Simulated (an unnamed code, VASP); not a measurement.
Two plane-wave programs on ZnSe

```
Zn Se
1.0
     0.00000    2.76729    2.76729
     2.76729    0.00000    2.76729
     2.88064    2.88064   -0.11335
Zn Se
1 1
Direct
  0.00306 0.00306 0.99083
  0.74694 0.74694 0.75917
```

Alike in both runs: task single point; functional PBE; k mesh 8 × 8 × 8; occupations gaussian, width 0.02 eV; no spin polarisation.

```csv
,VASP,unnamed code
version,VASP 6.6.1,unnamed code
potentials or method,"VASP PAW PBE potentials, release 64 (Zn, Se), cutoff 500 eV","scalar-relativistic, plane waves, PAW"
valence electrons in the cell,18,28
```

The unnamed code gave:

- gap on the k mesh at the Fermi level (eV): 1.31
- least direct gap on the mesh (eV): 1.31
- pressure (GPa): 3.8
- traceless stress, the component that is largest in VASP (GPa): -2.68
- rms of the force components (eV/Å): 0.323

**Question.** What did VASP give for the same quantities?

**Answer.** gap on the k mesh at the Fermi level (eV): 1.31; least direct gap on the mesh (eV): 1.31; pressure (GPa): 4.1; traceless stress, the component that is largest in VASP (GPa): -2.73; rms of the force components (eV/Å): 0.332.

Atom by atom the forces differ by 0.009 eV/Å (rms over components). With one functional, cell and mesh, what is left measures potentials, basis and numerics. VASP's potentials hold 18 valence electrons a cell and the unnamed code's 28, so a difference there can come from the potentials and not from the codes.

Run times:

- unnamed code: 11 s of wall time on 1 thread (processor not recorded), started by `dft run input.yaml --threads 1 --pin off --max-ram 1331MiB --backend cpu --events-out ev --progress --plain --runs-dir out`.

Each time is that of a single run on a shared host, so it is rough. A run may also have computed things that aren't shown. The unnamed code was a development build. These times show the scale of the cost.
